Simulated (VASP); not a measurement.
Input of a VASP 6.6.1 run:

File INCAR:

```
SYSTEM = ScSb3S
PREC = Accurate ; ENCUT = 520
EDIFF = 1E-6 ; ISMEAR = 0
SIGMA = 0.1 ; LREAL = .False.
LASPH = .True. ; NELM = 150
ALGO = Normal ; ISIF = 2
LWAVE = .False. ; LCHARG = .True.
ISPIN = 2 ; MAGMOM = 1 0 0 0 0
LORBIT = 11 ; LMAXMIX = 4
GGA = PE ; LELF = .True.
LVHAR = .True. ; NBANDS = 28
```

Contents of KPOINTS:

```
Automatic mesh
0
Gamma
  3 3 3
  0 0 0
```

The input POSCAR:

```
ScSb3S
1.0
    3.7029692092      2.1379102697      3.1969293853
   -3.7029692092      2.1379102697      3.1969293853
    0.0000000000     -4.2758205395      3.1969293853
Sc Sb S
1 3 1
Direct
    0.9677933853      0.9677933853      0.9677933853
    0.4624590619      0.8454016566      0.1636312525
    0.1636312525      0.4624590619      0.8454016566
    0.8454016566      0.1636312525      0.4624590619
    0.5296146336      0.5296146336      0.5296146336
```

Potentials or basis: VASP PAW PBE potentials, release 64 (Sc_sv, Sb, S).

The run is started by

```console
$ cat potpaw_PBE.64/Sc_sv/POTCAR potpaw_PBE.64/Sb/POTCAR potpaw_PBE.64/S/POTCAR > POTCAR
$ mpirun -np 1 vasp_std > vasp.out
```

**Question.** Estimate the largest force.

**Answer.** 0.044 eV/Å.

**Question.** What does it give for the pressure?

**Answer.** 0.1 GPa.

Forces on the atoms (eV/Å):
```
Sc   0.000  0.000  0.010
Sb  -0.035 -0.015 -0.018
Sb   0.031 -0.023 -0.018
Sb   0.005  0.038 -0.018
S    0.000  0.000  0.044
```

The PBE single point behind this (5 atoms in its input) needed 60 s (wall time) on one MPI rank of Intel Xeon Platinum 8259CL (Skylake/Cascade Lake). The host was shared with other jobs, which can slow a run.
